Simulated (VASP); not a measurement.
Input of a VASP 6.6.1 run:

Contents of POSCAR:

```
H3CN
1.0
    7.6630940000      0.0000000000      0.0000000000
    0.0000000000      7.6630940000      0.0000000000
    0.0000000000      0.0000000000      7.6630940000
N C H
6 6 18
Direct
    0.3457350256      0.4484350577      1.1468866231
    0.4341588398      0.4319273651      1.0356130305
    0.6585590624      0.8947691363      0.7495536398
    0.5941203383      0.8307610477      0.6393240119
    0.7176213681      0.2154090763      0.2877688829
    0.7854660272      0.2115203076      0.4136449325
    0.1834768045      0.5297468620      0.6459140394
   -0.0023358711      0.5446103101      0.7369477655
    0.8245755566      0.6153911201      0.2381414087
    0.8969875614      0.7946268178      0.2055044607
    0.3507721555      0.9511693319      0.2537225825
    0.3157601877      0.9686426918      0.0555650237
    0.2187889122      0.3946317245      0.6264571464
    0.1763256460      0.5918888637      0.5203120306
    0.2772639876      0.5975654220      0.7306317788
   -0.0263209612      0.6864068221      0.7570832356
   -0.1032481136      0.4836819175      0.6531304457
    0.0129451629      0.4789971257      0.8607619847
    0.8025739995      0.5300209028      0.1209694152
    0.9240653971      0.5290160867      0.3007662440
    0.7047545026      0.6280491927      0.3216716381
    0.9235042660      0.8329011754      0.3338468770
    1.0162605339      0.7857922662      0.1215696950
    0.8087986393      0.8665820881      0.1315004096
    0.3386882635      1.0781806931      0.3182918022
    0.2530962037      0.8709275914      0.3099531338
    0.4896194670      0.9048433962      0.2858375481
    0.3219195797      0.8311133858      0.0076600913
    0.1837116966      1.0176307377      0.0456343091
    0.4062588819      1.0531255391     -0.0171732201
```

Contents of INCAR.step1:

```
SYSTEM = H3CN
  PREC = Accurate
  ENCUT = 580
  ISMEAR = -1
  SIGMA = 0.05
  LREAL = .False.
  LASPH = .True.
  NELM = 120
  NBANDS = 57
  GGA = PE
  ALGO = Normal
  EDIFF = 1E-5
  LWAVE = .True.
  LCHARG = .False.
  GGA_COMPAT = .False.
```

INCAR.step2

```
SYSTEM = H3CN
  PREC = Accurate
  ENCUT = 580
  EDIFF = 1E-6
  ISMEAR = -1
  SIGMA = 0.05
  LREAL = .False.
  LASPH = .True.
  NELM = 120
  ALGO = Normal
  ISIF = 2
  LWAVE = .False.
  LCHARG = .False.
  METAGGA = R2SCAN
  LMIXTAU = .True.
  NBANDS = 57
  ISTART = 1
  GGA_COMPAT = .False.
```

KPOINTS

```
regular mesh
0
Gamma
  1 1 1
  0 0 0
```

Potentials or basis: VASP PAW PBE potentials, release 64 (N, C, H).

Launch:

```sh
$ cat potpaw_PBE.64/N/POTCAR potpaw_PBE.64/C/POTCAR potpaw_PBE.64/H/POTCAR > POTCAR
$ cp INCAR.step1 INCAR
$ mpirun -np 1 vasp_gam > vasp.out
$ cp INCAR.step2 INCAR
$ mpirun -np 1 vasp_gam > vasp.out
```

Problem. What does it give for the largest force?

Solution. 3.175 eV/Å.

Problem. What does it give for the pressure?

Solution. 0.4 GPa.

Stress tensor (GPa, compression positive):
```
-0.39  0.75  0.82
 0.75  0.34 -0.17
 0.82 -0.17  1.23
```

Caveat: the k points lie up to 0.82 Å⁻¹ apart, too coarse for converged energies, forces and pressures; the standard files for N, O and F lose accuracy on very short bonds; the PAW data sets were made with another functional, which shifts forces and pressure a little.

The r2SCAN single point behind this (30 atoms in its input) took 12 min of wall time on one MPI rank of Intel Xeon 8259CL. The host was shared, so the time is rough.
